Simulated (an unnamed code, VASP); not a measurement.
Li2S: VASP beside the unnamed code

```xyz
3
Lattice="0.0000 2.8273 2.8273 2.8273 0.0000 2.8273 2.8273 2.8273 0.0000" Properties=species:S:1:pos:R:3 pbc="T T T"
Li    1.4137    1.4137    1.4137
Li    4.2410    4.2410    4.2410
S     0.0000    0.0000    0.0000
```

Alike in both runs: functional PBEsol; k mesh 12 × 12 × 12; occupations fermi-dirac, width 0.05 eV; no spin polarisation.

The unnamed code relaxed the structure, and its values are those at the end. VASP's run is a single point on that final structure, the one shown.

|  | VASP | unnamed code |
| --- | --- | --- |
| version | VASP 6.6.1 | unnamed code |
| potentials or method | VASP PAW PBE potentials, release 64 (Li_sv, S) | PAW with the unnamed code's default frozen-core files, scalar-relativistic |
| plane-wave cutoff (eV) | 750 | 420 |
| valence electrons in the cell | 12 | 12 |

|  | VASP | unnamed code | unnamed code less VASP |
| --- | --- | --- | --- |
| gap on the k mesh at the Fermi level (eV) | 3.20 | 3.20 | 0.000 |
| pressure (GPa) | 0.0 | 0.0 | +0.05 |

VASP's potentials were made for PBE, not for PBEsol. The functional is the same, so the differences come from potentials, cutoffs and numerics.

How long it took:

- unnamed code: 4.9 s of wall time on 1 thread of an Intel Xeon Platinum 8488C (Sapphire Rapids), started by `dft run input.yaml --threads 1 --pin off --max-ram 3072MiB --backend cpu --events-out ev --progress --plain --runs-dir out`.

Each time is that of a single run on a shared host, so it is rough. The unnamed code's time covers its whole relaxation, of 4 steps. The unnamed code was a development build. These times show the scale of the cost.
